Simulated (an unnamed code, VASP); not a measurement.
TaN: VASP beside the unnamed code

The input POSCAR:

```
TaN
1.0
    0.0000000000      2.1790013100      2.1790013100
    2.1790013100      0.0000000000      2.1790013100
    2.1790013100      2.1790013100      0.0000000000
Ta N
1 1
Direct
    0.5000000000      0.5000000000      0.5000000000
    0.0000000000      0.0000000000      0.0000000000
```

INCAR.step1

```
SYSTEM = TaN
PREC = Accurate ; ENCUT = 770
ISMEAR = 0 ; SIGMA = 0.05
LREAL = .False. ; LASPH = .True.
NELM = 200 ; ISPIN = 2
MAGMOM = 0.07 0.02 ; LMAXMIX = 4
LDAU = .True. ; LDAUTYPE = 2
LDAUL = 2 -1 ; LDAUU = 2 0
LDAUJ = 0 0 ; NBANDS = 20
GGA = PE ; ALGO = Normal
EDIFF = 1E-5 ; LWAVE = .True.
LCHARG = .False. ; GGA_COMPAT = .False.
```

Contents of INCAR.step2:

```
SYSTEM = TaN
PREC = Accurate ; ENCUT = 770
EDIFF = 1E-6 ; ISMEAR = 0
SIGMA = 0.05 ; LREAL = .False.
LASPH = .True. ; NELM = 200
ALGO = Normal ; ISIF = 2
LWAVE = .False. ; LCHARG = .True.
ISPIN = 2 ; MAGMOM = 0.07 0.02
LORBIT = 11 ; LMAXMIX = 4
LDAU = .True. ; LDAUTYPE = 2
LDAUL = 2 -1 ; LDAUU = 2 0
LDAUJ = 0 0 ; LDAUPRINT = 1
METAGGA = R2SCAN ; LMIXTAU = .True.
LELF = .True. ; LVHAR = .True.
NBANDS = 20 ; ISTART = 1
GGA_COMPAT = .False.
```

Contents of KPOINTS:

```
regular mesh
0
Gamma
  7 7 7
  0 0 0
```

Input for the unnamed code:

```yaml
crystal:
  lattice:
    - [0.0, 2.17900131, 2.17900131]
    - [2.17900131, 0.0, 2.17900131]
    - [2.17900131, 2.17900131, 0.0]
  atoms:
    - { symbol: Ta, position: [0.5, 0.5, 0.5], spin: 2.0 }
    - { symbol: "N", position: [0.0, 0.0, 0.0] }
basis:
  ecutwfc: 500
  ecutrho_ratio: 4
kpoints:
  mp_grid: { grid: [7, 7, 7] }
hamiltonian:
  xc: r2scan
  hubbard:
    sites:
      - { site: 0, l: d, u_eff: 2.0, starting_ns: [{ spin: up, occupation_matrix: s0up }, { spin: down, occupation_matrix: s0down }] }
    occupation_matrices:
      s0up:
        matrix:
          - [0.02, 0.0, 0.0, 0.0, 0.0]
          - [0.0, 0.02, 0.0, 0.0, 0.0]
          - [0.0, 0.0, 0.97, 0.0, 0.0]
          - [0.0, 0.0, 0.0, 0.02, 0.0]
          - [0.0, 0.0, 0.0, 0.0, 0.97]
      s0down:
        matrix:
          - [0.02, 0.0, 0.0, 0.0, 0.0]
          - [0.0, 0.02, 0.0, 0.0, 0.0]
          - [0.0, 0.0, 0.02, 0.0, 0.0]
          - [0.0, 0.0, 0.0, 0.02, 0.0]
          - [0.0, 0.0, 0.0, 0.0, 0.02]
    ns_hold: { iters: 12 }
scf:
  occupations: { method: gaussian, width: 0.05 }
  lower_state_search: "off"
  max_iter: 150
output:
  forces: true
  stress: true
  eigenvalues: true
  populations: true
  hubbard: { sites: [{ site: 0, l: d }] }
  write_density: true
  write_potential: true
  elf: true
  volumetric_format: npy
magnetization:
  spin_polarized: true
```

Alike in both runs: task single point; functional r2SCAN; k mesh 7 × 7 × 7; occupations gaussian, width 0.05 eV; collinear spin; Hubbard terms Ta d U = 2.0 eV.

|  | VASP | unnamed code |
| --- | --- | --- |
| version | VASP 6.6.1 | unnamed code |
| potentials or method | VASP PAW PBE potentials, release 64 (Ta_sv_GW, N) | scalar-relativistic, plane waves, PAW |
| plane-wave cutoff (eV) | 770 | 500 |
| valence electrons in the cell | 18 | 18 |

|  | VASP | unnamed code | unnamed code less VASP |
| --- | --- | --- | --- |
| gap on the k mesh at the Fermi level (eV) | none | none | - |
| pressure (GPa) | 16.1 | 11.4 | -4.62 |
| net moment per atom (μB) | 0.00 | 0.07 | +0.075 |
| size of the moment on the site where the two differ most (μB) | 0.00 | 0.07 | +0.066 |

VASP's potentials were made for PBE, not for r2SCAN. Site moments also hang on the region over which each program counts them. The programs project onto different local orbitals, so the same U acts differently, and such runs can settle in different states. A gap of «none» marks a metal or a gap that the smearing closes. The unnamed code's warnings: filled band counts differ across k points, seeded moment not kept, specified occupation not kept, stability check not made, symmetry narrowed by occupation matrices.

Spin-orbit coupling is off throughout.

Cost of the runs:

|  | VASP | unnamed code |
| --- | --- | --- |
| wall time | not given | 7.1 s |
| run on | 1 core | 2 threads |
| processor | Intel Xeon Platinum 8488C (Sapphire Rapids) | Arm Neoverse V2 |
| launch command | `mpirun -np 1 vasp_std > vasp.out` | `dft run input.yaml --threads 2 --pin off --max-ram 3072MiB --backend cpu --events-out ev --progress --plain --runs-dir out` |

Each time is that of a single run on a shared host, so it is rough. A run may also have computed things that aren't shown. The unnamed code was a development build. These times show the scale of the cost.
